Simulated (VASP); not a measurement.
# Y (P6_3/mmc) in VASP: further runs

Runs on Y. Level: r2SCAN. Tasks: single point.

Program: VASP 6.6.1. These are calculated values, not measurements. Logs are shortened: lines on timing, memory, paths and dates and some standing lists are left out, and cuts for length are marked.

## 1. The cell of the first run

Symmetry: P6_3/mmc, No. 194, hexagonal system. The conventional cell has a = 3.684 Å, b = 3.684 Å, c = 5.696 Å, α = 90.00°, β = 90.00°, γ = 120.00°. Y (site symmetry -6m2) has 12 Y at 3.55 to 3.68 Å within 4.7 Å.

## 2. Single point, r2SCAN

POSCAR

```
Y
1.0
    3.6835719432      0.0000000029      0.0000000000
   -1.8417859741      3.1900668780      0.0000000000
    0.0000000000      0.0000000000      5.6960446083
Y
2
Direct
    0.3333333333      0.6666666667      0.2500000000
    0.6666666667      0.3333333333      0.7500000000
```

INCAR.step1

```
  PREC = Accurate
  ENCUT = 520
  ISMEAR = 0
  SIGMA = 0.1
  LREAL = F
  LASPH = T
  NELM = 60
  NBANDS = 18
  GGA = PE
  ALGO = Normal
  EDIFF = 1E-4
  LWAVE = T
  LCHARG = F
```

INCAR.step2

```
  PREC = Accurate
  ENCUT = 520
  EDIFF = 1E-6
  ISMEAR = 0
  SIGMA = 0.1
  LREAL = F
  LASPH = T
  NELM = 60
  ALGO = Normal
  ISIF = 2
  LWAVE = F
  LCHARG = T
  METAGGA = R2SCAN
  LMIXTAU = T
  LELF = T
  LVHAR = T
  NBANDS = 18
  ISTART = 1
```

KPOINTS

```
regular mesh
0
Gamma
  18 18 10
```

Potentials or basis: VASP PAW PBE potentials, release 64 (Y_sv).

Command:

```
cat potpaw_PBE.64/Y_sv/POTCAR > POTCAR
cp INCAR.step1 INCAR
mpirun -np 1 vasp_std > vasp.out
cp INCAR.step2 INCAR
mpirun -np 1 vasp_std > vasp.out
```

OUTCAR:

```text
PREC = Accurate
   ENCUT = 520
   EDIFF = 1E-6
   ISMEAR = 0
   LREAL = F
   LASPH = T
   NELM = 60
   ISIF = 2
   METAGGA = R2SCAN
   ISTART = 1

 ion  position               nearest neighbor table
   1  0.333  0.667  0.250-   2 3.55   2 3.55   2 3.55   2 3.55   2 3.55   2 3.55
   2  0.667  0.333  0.750-   1 3.55   1 3.55   1 3.55   1 3.55   1 3.55   1 3.55

  LATTYP: Found a hexagonal cell.
 ALAT       =     3.6835719432
 C/A-ratio  =     1.5463372770

  Lattice vectors:

 A1 = (   3.6835719432,   0.0000000029,   0.0000000000)
 A2 = (  -1.8417859741,   3.1900668780,   0.0000000000)
 A3 = (   0.0000000000,   0.0000000000,   5.6960446083)

Analysis of symmetry for initial positions (statically):
=====================================================================
 Subroutine PRICEL returns:
 Original cell was already a primitive cell.

 Routine SETGRP: Setting up the symmetry group for a
 hexagonal supercell.

 Subroutine GETGRP returns: Found 24 space group operations
 (whereof 12 operations were pure point group operations)
 out of a pool of 24 trial point group operations.

The static configuration has the point symmetry D_3d.
 The point group associated with its full space group is D_6h.

Analysis of symmetry for dynamics (positions and initial velocities):
=====================================================================
 Subroutine PRICEL returns:
 Original cell was already a primitive cell.

 Routine SETGRP: Setting up the symmetry group for a
 hexagonal supercell.

 Subroutine GETGRP returns: Found 24 space group operations
 (whereof 12 operations were pure point group operations)
 out of a pool of 24 trial point group operations.

The dynamic configuration has the point symmetry D_3d.
 The point group associated with its full space group is D_6h.

 Subroutine INISYM returns: Found 24 space group operations
 (whereof 12 operations are pure point group operations),
 and found     1 'primitive' translations

----------------------------------------------------------------------------------------

                                     Primitive cell

  volume of cell :      66.9333

  direct lattice vectors                    reciprocal lattice vectors
     3.683571943  0.000000003  0.000000000     0.271475626  0.156736526  0.000000000
    -1.841785974  3.190066878  0.000000000    -0.000000000  0.313473052  0.000000000
     0.000000000  0.000000000  5.696044608     0.000000000  0.000000000  0.175560423

[... 82 lines left out ...]
   NELM   =     60;   NELMIN=  2; NELMDL=  0     # of ELM steps
   EDIFF  = 0.1E-05   stopping-criterion for ELM
   LREAL  =      F    real-space projection
   EDIFFG = 0.1E-04   stopping-criterion for IOM
   NSW    =      0    number of steps for IOM
   IBRION =     -1    ionic relax: 0-MD 1-quasi-New 2-CG
   NFREE  =      0    steps in history (QN), initial steepest desc. (CG)
   ISIF   =      2    stress and relaxation
   ISYM   =      2    0-nonsym 1-usesym 2-fastsym
   POTIM  = 0.5000    time-step for ionic-motion
   TEBEG  =    0.0;   TEEND  =   0.0 temperature during run
   PSTRESS=    0.0 pullay stress
   NELECT =      22.0000    total number of electrons
   NUPDOWN=      -1.0000    fix difference up-down
   EMIN   =  10.00;   EMAX   =-10.00  energy-range for DOS
   EFERMI =   0.00;   METHOD = LEGACY
   ISMEAR =     0;   SIGMA  =   0.10  broadening in eV -4-tet -1-fermi 0-gaus
   EFERMI_NEDOS =   21; number of points for ismear=-14 and -15
   IALGO  =     38    algorithm
   IMIX   =      4    mixing-type and parameters
     AMIX     =   0.40;   BMIX     =  1.00
     AMIX_MAG =   1.60;   BMIX_MAG =  1.00
  volume/ion in A,a.u.               =      33.47       225.84
  Fermi-wavevector in a.u.,A,eV,Ry     =   1.129800  2.135013 17.367134  1.276448
  Thomas-Fermi vector in A             =   2.266495
   LORBIT       =      0    0 simple, 1 ext, 2 COOP (PROOUT), +10 PAW based schemes
   METAGGA = R2SCAN    functional components
   LHFCALC =     F    Hartree Fock is set to
   AEXX    =    0.0000 exact exchange contribution
   IVDW    =     0    specifies the selected vdW correction
   LEPSILON=     F    determine dielectric tensor
   LRPA    =     F    only Hartree local field effects (RPA)
 non-spin polarized calculation
 Gauss-broadening in eV      SIGMA  =   0.10
  energy-cutoff  :      520.00
  volume of cell :       66.93
 maximum number of plane-waves:      1830
 NGX is ok and might be reduce to    28

 number of electron      21.9999999 magnetization

 Free energy of the ion-electron system (eV)
  ---------------------------------------------------
  ext. energy  EPLUGINS =         0.00000000
  ---------------------------------------------------
  free energy    TOTEN  =       -40.55152262 eV

  energy without entropy =      -40.53245688  energy(sigma->0) =      -40.54198975

 E-fermi :   2.9386     XC(G=0):  -9.9912

 val. band max:        2.9332404418   @ k =   0.2778   0.2222   0.3000
 cond. band min:       2.9391436522   @ k =   0.2778   0.1667   0.4000
 fundamental gap:      0.0059032104
 Fermi energy:         2.9385559488

 k-point     1 :       0.0000    0.0000    0.0000
  band No.  band energies     occupation
      1     -41.2852      2.00000
      2     -41.2075      2.00000
      3     -20.9151      2.00000
      4     -20.4350      2.00000
      5     -20.4350      2.00000
      6     -20.3425      2.00000
[... 481 lines left out ...]
      5     -20.6642      2.00000
      6     -20.5638      2.00000
[... 10 lines left out ...]
     17       8.0746      0.00000
     18       8.6460      0.00000

 [... further k-points ...]

------------------------ aborting loop because EDIFF is reached ----------------------------------------

  FORCE on cell =-STRESS in cart. coord.  units (eV):
  Direction    XX          YY          ZZ          XY          YZ          ZX
  --------------------------------------------------------------------------------------
  -------------------------------------------------------------------------------------
  Total       -0.0026161     -0.0026161      0.0073036     -0.0000000      0.0000000      0.0000000
  in kB       -0.0626217     -0.0626217      0.1748267     -0.0000000      0.0000000      0.0000000
  external PRESSURE =       0.0165278 kB  Pullay stress =       0.0000000 kB

 VOLUME and BASIS-vectors are now :
 -----------------------------------------------------------------------------
  energy-cutoff  :      520.00
  volume of cell :       66.93
      direct lattice vectors                 reciprocal lattice vectors
     3.683571943  0.000000003  0.000000000     0.271475626  0.156736526  0.000000000
    -1.841785974  3.190066878  0.000000000    -0.000000000  0.313473052  0.000000000
     0.000000000  0.000000000  5.696044608     0.000000000  0.000000000  0.175560423

 POSITION                                       TOTAL-FORCE (eV/Angst)
 -----------------------------------------------------------------------------------
     -0.00000      2.12671      1.42401         0.000000     -0.000000      0.000000
      1.84179      1.06336      4.27203        -0.000000      0.000000      0.000000
 -----------------------------------------------------------------------------------
    total drift:                                0.000000     -0.000000      0.000000

  FREE ENERGIE OF THE ION-ELECTRON SYSTEM (eV)
  ---------------------------------------------------
  free  energy   TOTEN  =       -40.5515226227 eV

  energy  without entropy=      -40.5324568761  energy(sigma->0) =      -40.54198975
```

OUTCAR.step1:

```text
PREC = Accurate
   ENCUT = 520
   ISMEAR = 0
   LREAL = F
   LASPH = T
[... 728 lines left out ...]
 -----------------------------------------------------------------------------------
     -0.00000      2.12671      1.42401        -0.000000      0.000000      0.000000
      1.84179      1.06336      4.27203         0.000000     -0.000000      0.000000
 -----------------------------------------------------------------------------------
    total drift:                                0.000000     -0.000000      0.000000

  FREE ENERGIE OF THE ION-ELECTRON SYSTEM (eV)
  ---------------------------------------------------
  free  energy   TOTEN  =       -12.8721016910 eV

  energy  without entropy=      -12.8520732622  energy(sigma->0) =      -12.86208748
```

OSZICAR.step1:

```text
N       E                     dE             d eps       ncg     rms          rms(c)
DAV:   1     0.880058190726E+02    0.88006E+02   -0.11292E+04  7992   0.115E+03
DAV:   2    -0.567394987459E+01   -0.93680E+02   -0.92121E+02  9876   0.257E+02
DAV:   3    -0.130523474467E+02   -0.73784E+01   -0.73100E+01 13930   0.430E+01
DAV:   4    -0.132791551121E+02   -0.22681E+00   -0.22653E+00  9960   0.751E+00
DAV:   5    -0.132847573601E+02   -0.56022E-02   -0.56004E-02 11596   0.923E-01    0.325E+01
DAV:   6    -0.129433862849E+02    0.34137E+00   -0.43849E-01  8862   0.399E+00    0.201E+01
DAV:   7    -0.128837198421E+02    0.59666E-01   -0.86030E-01 10220   0.517E+00    0.183E+00
DAV:   8    -0.128731492653E+02    0.10571E-01   -0.16968E-01  9896   0.230E+00    0.139E+00
DAV:   9    -0.128720066519E+02    0.11426E-02   -0.40505E-03 11210   0.389E-01    0.416E-01
DAV:  10    -0.128722012458E+02   -0.19459E-03   -0.21327E-03  8594   0.406E-01    0.417E-01
DAV:  11    -0.128721016910E+02    0.99555E-04   -0.17053E-04  7276   0.116E-01
   1 F= -.12872102E+02 E0= -.12862087E+02  d E =-.200284E-01
```

It took 8.3 min on 1 thread of Intel Xeon Platinum 8488C (Sapphire Rapids), shared host; peak memory 0.37 GiB.

Results:

```
Free energy            : -40.5515 eV
Pressure               : 0.0 GPa
Band gap on the k mesh : zero (bands 11 and 12 overlap by 1.69 eV)
```

Levels at points of the mesh, in eV from the Fermi level:
```csv
k point,band 8,band 9,band 10,band 11,band 12,band 13,band 14,band 15
"(0.00, 0.00, 0.00)",-23.25,-4.88,-1.83,0.79,1.95,1.95,2.41,2.63
"(0.50, 0.00, 0.00)",-23.33,-1.72,-1.18,-0.77,-0.28,1.55,1.64,2.29
"(0.00, 0.00, 0.50)",-23.33,-3.38,-3.38,1.12,1.12,1.86,1.86,1.86
"(0.50, 0.00, 0.50)",-23.39,-1.64,-1.64,0.11,0.11,1.37,1.37,2.97
```

Caveat: the PAW data sets were made with another functional, which shifts forces and pressure a little.

## 3. Single point, r2SCAN

This run uses another cell than the first one, of 33.68 Å³/atom.

POSCAR

```
Y
1.0
    3.6786721854      0.0000000029      0.0000000000
   -1.8393360952      3.1858235633      0.0000000000
    0.0000000000      0.0000000000      5.7469204937
Y
2
Direct
    0.3333333333      0.6666666667      0.2500000000
    0.6666666667      0.3333333333      0.7500000000
```

INCAR.step1

```
PREC     = Accurate       # precision mode
ENCUT    = 520            # plane-wave cutoff, eV
ISMEAR   = -1             # smearing method
SIGMA    = 0.15           # smearing width, eV
LREAL    = False          # projectors in reciprocal space
LASPH    = True           # aspherical terms in the spheres
NELM     = 80             # most SCF steps
NBANDS   = 18             # bands
GGA      = PE             # functional
ALGO     = Normal         # electronic algorithm
EDIFF    = 1E-4           # SCF threshold, eV
LWAVE    = True           # write WAVECAR
LCHARG   = False          # write CHGCAR
```

INCAR.step2

```
PREC     = Accurate       # precision mode
ENCUT    = 520            # plane-wave cutoff, eV
EDIFF    = 1E-6           # SCF threshold, eV
ISMEAR   = -1             # smearing method
SIGMA    = 0.15           # smearing width, eV
LREAL    = False          # projectors in reciprocal space
LASPH    = True           # aspherical terms in the spheres
NELM     = 80             # most SCF steps
ALGO     = Normal         # electronic algorithm
ISIF     = 2              # what is computed and relaxed
LWAVE    = False          # write WAVECAR
LCHARG   = True           # write CHGCAR
METAGGA  = R2SCAN         # meta-GGA
LMIXTAU  = True         
LELF     = True           # ELF
LVHAR    = True         
NBANDS   = 18             # bands
ISTART   = 1
```

KPOINTS

```
Automatic mesh
0
Gamma
  18 18 10
```

Potentials or basis: VASP PAW PBE potentials, release 64 (Y_sv).

Command:

```
cat potpaw_PBE.64/Y_sv/POTCAR > POTCAR
cp INCAR.step1 INCAR
mpirun -np 1 vasp_std > vasp.out
cp INCAR.step2 INCAR
mpirun -np 1 vasp_std > vasp.out
```

OUTCAR:

```text
PREC = Accurate
   ENCUT = 520
   EDIFF = 1E-6
   ISMEAR = -1
   LREAL = False
   LASPH = True
   NELM = 80
   ISIF = 2
   METAGGA = R2SCAN
   ISTART = 1

 ion  position               nearest neighbor table
   1  0.333  0.667  0.250-   2 3.57   2 3.57   2 3.57   2 3.57   2 3.57   2 3.57
   2  0.667  0.333  0.750-   1 3.57   1 3.57   1 3.57   1 3.57   1 3.57   1 3.57

  LATTYP: Found a hexagonal cell.
 ALAT       =     3.6786721854
 C/A-ratio  =     1.5622268591

  Lattice vectors:

 A1 = (   3.6786721854,   0.0000000029,   0.0000000000)
 A2 = (  -1.8393360952,   3.1858235633,   0.0000000000)
 A3 = (   0.0000000000,   0.0000000000,   5.7469204937)

Analysis of symmetry for initial positions (statically):
=====================================================================
 Subroutine PRICEL returns:
 Original cell was already a primitive cell.

 Routine SETGRP: Setting up the symmetry group for a
 hexagonal supercell.

 Subroutine GETGRP returns: Found 24 space group operations
 (whereof 12 operations were pure point group operations)
 out of a pool of 24 trial point group operations.

The static configuration has the point symmetry D_3d.
[... 160 lines left out ...]

  energy without entropy =      -40.42967875  energy(sigma->0) =      -40.55108957

 E-fermi :   2.9135     XC(G=0):  -9.9658

 val. band max:        2.9128151878   @ k =   0.3333   0.0556   0.1000
 cond. band min:       2.9154726683   @ k =   0.2778   0.1111   0.1000
 fundamental gap:      0.0026574805
 Fermi energy:         2.9135425560

 k-point     1 :       0.0000    0.0000    0.0000
  band No.  band energies     occupation
      1     -41.3246      2.00000
      2     -41.2518      2.00000
      3     -20.9444      2.00000
      4     -20.4689      2.00000
      5     -20.4689      2.00000
      6     -20.3827      2.00000
[... 481 lines left out ...]
      5     -20.7003      2.00000
      6     -20.5979      2.00000
[... 10 lines left out ...]
     17       8.0473      0.00000
     18       8.5412      0.00000

 [... further k-points ...]

------------------------ aborting loop because EDIFF is reached ----------------------------------------

  FORCE on cell =-STRESS in cart. coord.  units (eV):
  Direction    XX          YY          ZZ          XY          YZ          ZX
  --------------------------------------------------------------------------------------
  -------------------------------------------------------------------------------------
  Total        0.0045308      0.0045308      0.0107815      0.0000000      0.0000000      0.0000000
  in kB        0.1077793      0.1077793      0.2564720      0.0000000      0.0000000      0.0000000
  external PRESSURE =       0.1573435 kB  Pullay stress =       0.0000000 kB

 VOLUME and BASIS-vectors are now :
 -----------------------------------------------------------------------------
  energy-cutoff  :      520.00
  volume of cell :       67.35
      direct lattice vectors                 reciprocal lattice vectors
     3.678672185  0.000000003  0.000000000     0.271837214  0.156945289  0.000000000
    -1.839336095  3.185823563  0.000000000    -0.000000000  0.313890578  0.000000000
     0.000000000  0.000000000  5.746920494     0.000000000  0.000000000  0.174006235

 POSITION                                       TOTAL-FORCE (eV/Angst)
 -----------------------------------------------------------------------------------
     -0.00000      2.12388      1.43673         0.000000      0.000000      0.000000
      1.83934      1.06194      4.31019        -0.000000     -0.000000      0.000000
 -----------------------------------------------------------------------------------
    total drift:                               -0.000000      0.000000     -0.000000

  FREE ENERGIE OF THE ION-ELECTRON SYSTEM (eV)
  ---------------------------------------------------
  free  energy   TOTEN  =       -40.6725003965 eV

  energy  without entropy=      -40.4296787533  energy(sigma->0) =      -40.55108957
```

OSZICAR.step1:

```text
N       E                     dE             d eps       ncg     rms          rms(c)
DAV:   1     0.890850749092E+02    0.89085E+02   -0.11231E+04  7992   0.115E+03
DAV:   2    -0.562026882526E+01   -0.94705E+02   -0.93019E+02  9834   0.259E+02
DAV:   3    -0.132021204453E+02   -0.75819E+01   -0.75157E+01 14136   0.433E+01
DAV:   4    -0.134078230297E+02   -0.20570E+00   -0.20550E+00  9916   0.733E+00
DAV:   5    -0.134125291330E+02   -0.47061E-02   -0.47050E-02 11692   0.868E-01    0.325E+01
DAV:   6    -0.130702014794E+02    0.34233E+00   -0.44067E-01  8802   0.399E+00    0.201E+01
DAV:   7    -0.130098212310E+02    0.60380E-01   -0.85914E-01 10260   0.514E+00    0.179E+00
DAV:   8    -0.129992224443E+02    0.10599E-01   -0.16771E-01  9872   0.228E+00    0.134E+00
DAV:   9    -0.129981248397E+02    0.10976E-02   -0.39800E-03 11186   0.385E-01    0.405E-01
DAV:  10    -0.129983046573E+02   -0.17982E-03   -0.20013E-03  8578   0.394E-01    0.397E-01
DAV:  11    -0.129982170879E+02    0.87569E-04   -0.15041E-04  7048   0.109E-01
   1 F= -.12998217E+02 E0= -.12870381E+02  d E =-.255672E+00
```

It took 10 min on 1 thread of Intel Xeon Platinum 8488C (Sapphire Rapids), shared host; peak memory 0.38 GiB.

Results:

```yaml
Free_energy: -40.6725 eV
Pressure: 0.0 GPa
Band_gap_on_the_k_mesh: zero (bands 11 and 12 overlap by 1.62 eV)
```

Levels at points of the mesh, in eV from the Fermi level:
```csv
k point,band 7,band 8,band 9,band 10,band 11,band 12,band 13,band 14,band 15,band 16
"(0.00, 0.00, 0.00)",-23.30,-23.28,-4.88,-1.84,0.69,1.96,1.96,2.33,2.62,2.62
"(0.50, 0.00, 0.00)",-23.43,-23.35,-1.71,-1.16,-0.79,-0.26,1.49,1.68,2.24,5.29
"(0.00, 0.00, 0.50)",-23.34,-23.34,-3.40,-3.40,1.07,1.07,1.89,1.89,1.89,1.89
"(0.50, 0.00, 0.50)",-23.42,-23.42,-1.64,-1.64,0.09,0.09,1.35,1.35,2.99,2.99
```

Caveat: the PAW data sets were made with another functional, which shifts forces and pressure a little.
